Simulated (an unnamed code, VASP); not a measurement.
Two plane-wave programs on GaP

```xyz
2
Lattice="0.0000 2.7253 2.7253 2.7253 0.0000 2.7253 2.7253 2.7253 0.0000" Properties=species:S:1:pos:R:3 pbc="T T T"
Ga    0.0000    0.0000    0.0000
P     1.3626    1.3626    1.3626
```

Alike in both runs: task single point; functional HSE06; k mesh 8 × 8 × 8; occupations gaussian, width 0.01 eV; no spin polarisation.

```csv
,VASP,unnamed code
version,VASP 6.6.1,unnamed code
potentials or method,"VASP PAW PBE potentials, release 64 (Ga_d, P)","scalar-relativistic, plane waves, PAW"
plane-wave cutoff (eV),520,420
valence electrons in the cell,18,18
```

|  | VASP | unnamed code | unnamed code less VASP |
| --- | --- | --- | --- |
| gap on the k mesh at the Fermi level (eV) | 2.29 | 2.29 | -0.003 |
| least direct gap on the mesh (eV) | 2.79 | 2.79 | +0.005 |

Run times:

- unnamed code: 12 s of wall time on 8 threads of an Arm Neoverse N1, started by `dft run input.yaml --threads 8 --pin off --max-ram 16384MiB --backend cpu --events-out ev --progress --plain --runs-dir out`.

Each run was timed once on a host shared with other jobs, which can slow it. A time includes anything else that the run computed. The unnamed code was a development build. These times show the scale of the cost.
